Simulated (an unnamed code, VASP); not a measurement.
Sn in VASP and in the unnamed code

File INCAR:

```
SYSTEM = Sn
PREC = Accurate
ENCUT = 520
EDIFF = 1E-6
ISMEAR = 0
SIGMA = 0.15
LREAL = .False.
LASPH = .True.
NELM = 60
ALGO = Fast
ISIF = 2
LWAVE = .False.
LCHARG = .False.
GGA = PS
NBANDS = 21
```

KPOINTS

```
regular mesh
0
Gamma
  24 24 24
  0 0 0
```

File POSCAR:

```
Sn
1.0
   -2.8629579481      2.8629579481      1.6394538620
    2.8629579481     -2.8629579481      1.6394538620
    2.8629579481      2.8629579481     -1.6394538620
Sn
2
Direct
    0.7500000000      0.2500000000      0.5000000000
    0.0000000000      0.0000000000      0.0000000000
```

Input for the unnamed code:

```yaml
crystal:
  lattice:
    - [-2.8629579481, 2.8629579481, 1.639453862]
    - [2.8629579481, -2.8629579481, 1.639453862]
    - [2.8629579481, 2.8629579481, -1.639453862]
  atoms:
    - { symbol: Sn, position: [0.75, 0.25, 0.5] }
    - { symbol: Sn, position: [0.0, 0.0, 0.0] }
basis:
  ecutwfc: 420
kpoints:
  mp_grid: { grid: [24, 24, 24] }
hamiltonian:
  xc: pbesol
scf:
  occupations: { method: gaussian, width: 0.15 }
output:
  forces: true
  stress: true
  eigenvalues: true
```

Alike in both runs: task single point; functional PBEsol; k mesh 24 × 24 × 24; occupations gaussian, width 0.15 eV; no spin polarisation.

|  | VASP | unnamed code |
| --- | --- | --- |
| version | VASP 6.6.1 | unnamed code |
| potentials or method | VASP PAW PBE potentials, release 64 (Sn_d) | scalar-relativistic, plane waves, PAW |
| plane-wave cutoff (eV) | 520 | 420 |
| valence electrons in the cell | 28 | 28 |

The unnamed code gave:

* gap on the k mesh at the Fermi level (eV): none
* pressure (GPa): 0.3
* traceless stress, the component that is largest in VASP (GPa): -2.28

Problem. Estimate VASP's values.

Solution. gap on the k mesh at the Fermi level (eV): none; pressure (GPa): 0.3; traceless stress, the component that is largest in VASP (GPa): -2.29.

VASP's potentials were made for PBE, not for PBEsol. A gap of «none» marks a metal or a gap that the smearing closes. The functional is the same, so the differences come from potentials, cutoffs and numerics.

How long it took:

- unnamed code: 57 s of wall time on 1 thread of an Intel Xeon at 2.7 GHz, started by `dft run input.yaml --threads 1 --pin off --max-ram 2560MiB --backend cpu --events-out ev --progress --plain --runs-dir out`.

Each time is that of a single run on a host shared with other jobs, which can slow it. A time includes anything else that the run computed. The unnamed code was a development build. These times show the scale of the cost.
